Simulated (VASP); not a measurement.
**GaN: single point with PBE**

GaN:

```
Ga N
1.0
     3.21838    0.00000    0.00000
    -1.60919    2.78720    0.00000
     0.00000    0.00000    5.24299
Ga N
2 2
Cartesian
  0.0000 1.8581 0.0007
  1.6092 0.9291 2.6222
  0.0000 1.8581 1.9759
  1.6092 0.9291 4.5974
```

```json
{
 "Program": "VASP 6.6.1",
 "Task": "single point",
 "Functional": "PBE",
 "Potentials or basis": "VASP PAW PBE potentials, release 64 (Ga_d, N)",
 "Cutoff": "520 eV",
 "k mesh": "8 × 8 × 5",
 "Occupations": "gaussian, width 0.01 eV",
 "Spin": "no spin polarisation",
 "Dipole correction": "no",
 "Further INCAR settings": "ALGO = Normal; EDIFF = 1e-06; NBANDS = 26"
}
```

```json
{
  "Pressure": "0.1 GPa",
  "Band gap on the k mesh": "1.72 eV"
}
```

Levels at points of the mesh, in eV from the valence-band top:
```tsv
k point	band 16	band 17	band 18	band 19	band 20	band 21
(0.00, 0.00, 0.00)	-0.04	0.00	0.00	1.72	4.07	9.02
(0.50, 0.00, 0.00)	-2.64	-2.11	-0.96	4.98	5.37	5.98
```

It took 20 s on 1 thread of AMD EPYC 9R45 96-Core Processor (Zen 5), with other jobs on the host, peak memory 0.14 GiB.
